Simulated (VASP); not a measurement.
Runs of VASP 6.6.1 on Cu2O. The structure is cubic, space group Pn-3m (No. 224). Conventional cell: a = 4.260 Å, b = 4.260 Å, c = 4.260 Å, α = 90.00°, β = 90.00°, γ = 90.00°. Within 2.4 Å of Cu (site symmetry -3m) lie 2 O at 1.84 Å. Within 2.4 Å of O (site symmetry -43m) lie 4 Cu at 1.84 Å. 

```tsv
k mesh	gap on the mesh (eV)	pressure (GPa)
4 × 4 × 4	0.50	(b)
2 × 2 × 2	0.51	-0.4
3 × 3 × 3	0.50	-2.2
7 × 7 × 7	0.50	-2.6
5 × 5 × 5	0.50	(a)
```

Alike in all rows: task single point; level PBEsol; potentials or basis VASP PAW PBE potentials, release 64 (Cu, O); no spin polarisation; cell as given; cutoff (eV) 600; smearing methfessel-paxton 0.05 eV.

Problem. Fill in the values left out.

Solution. (a) -2.5; (b) -2.4.

Caveats: some runs use coarse meshes; semilocal functionals underestimate gaps, and a narrow one can read as zero; the PAW data sets were made with another functional, which shifts forces and pressure a little; an odd mesh through Γ misses points on the zone boundary, where band edges can lie (at least some runs).

Timing: 5 timed runs behind this (PBEsol single point; inputs of 6 atoms) needed 15 to 44 s of wall time each (median 30 s), on one MPI rank of Intel Xeon Platinum 8559C (Emerald Rapids). Launch command: `mpirun -np 1 vasp_std > vasp.out`. The hosts were shared with other jobs.
